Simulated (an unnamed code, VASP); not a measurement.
# One calculation of HfO2, two programs

Contents of INCAR:

```
SYSTEM = HfO2
ALGO = Normal
EDIFF = 1E-7
ENCUT = 520
GGA = PE
ISIF = 2
ISMEAR = 0
LASPH = .TRUE.
LCHARG = .TRUE.
LELF = .TRUE.
LREAL = .FALSE.
LVHAR = .TRUE.
LWAVE = .FALSE.
NBANDS = 31
NELM = 80
PREC = Accurate
SIGMA = 0.02
```

KPOINTS

```
k-points
0
G
  6 6 8
  0 0 0
```

The input POSCAR:

```
HfO2
1.0
    4.8803694195      0.0000000000      0.0000000000
    0.0000000000      4.8803694195      0.0000000000
    0.0000000000      0.0000000000      3.2376813208
Hf O
2 4
Direct
    0.0000000000      0.0000000000      0.0000000000
    0.5000000000      0.5000000000      0.5000000000
    0.1948153572      0.8051846428      0.5000000000
    0.3051846428      0.3051846428      0.0000000000
    0.6948153572      0.6948153572      0.0000000000
    0.8051846428      0.1948153572      0.5000000000
```

Input for the unnamed code:

```yaml
crystal:
  lattice:
    - [4.8803693812, 0.0, 0.0]
    - [0.0, 4.8803693812, 0.0]
    - [0.0, 0.0, 3.2376812173]
  atoms:
    - { symbol: Hf, position: [0.0, 0.0, 0.0] }
    - { symbol: Hf, position: [0.5, 0.5, 0.5] }
    - { symbol: O, position: [0.1948153545, 0.8051846455, 0.5] }
    - { symbol: O, position: [0.3051846455, 0.3051846455, 0.0] }
    - { symbol: O, position: [0.6948153545, 0.6948153545, 0.0] }
    - { symbol: O, position: [0.8051846455, 0.1948153545, 0.5] }
basis:
  ecutwfc: 420
kpoints:
  mp_grid: { grid: [6, 6, 8] }
  band_path: { path: [VBM, CBM], npoints: 2 }
hamiltonian:
  xc: pbe
scf:
  occupations: { method: gaussian, width: 0.02 }
output:
  forces: false
  stress: false
  eigenvalues: true
checkpoint:
  read: start.run
  write: ck
  compress: false
  write_wavefunctions: false
  write_every: 100000
```

Alike in both runs: task single point; functional PBE; k mesh 6 × 6 × 8; occupations gaussian, width 0.02 eV; no spin polarisation.

|  | VASP | unnamed code |
| --- | --- | --- |
| version | VASP 6.6.1 | unnamed code |
| potentials or method | VASP PAW PBE potentials, release 64 (Hf_pv, O) | scalar-relativistic, plane waves, PAW |
| plane-wave cutoff (eV) | 520 | 420 |
| valence electrons in the cell | 44 | 76 |

```csv
,VASP,unnamed code,unnamed code less VASP
gap on the k mesh at the Fermi level (eV),3.84,3.90,+0.059
least direct gap on the mesh (eV),3.84,3.90,+0.059
```

VASP's potentials hold 44 valence electrons a cell and the unnamed code's 76, so a difference there can come from the potentials and not from the codes.

Neither program's run includes spin-orbit coupling.

Time and hardware:

|  | unnamed code | VASP |
| --- | --- | --- |
| wall time | 20 s | not given |
| run on | 1 thread | 1 core |
| processor | Arm Neoverse V2 | Intel Xeon 6975P-C (Granite Rapids) |
| launch command | `dft run input.yaml --threads 1 --pin off --max-ram 2560MiB --backend cpu --events-out ev --progress --plain --runs-dir out` | `mpirun -np 1 vasp_std > vasp.out` |

Each time is that of a single run on a host shared with other jobs, which can slow it. A run may also have computed things that aren't shown. The unnamed code was a development build. These times show the scale of the cost.
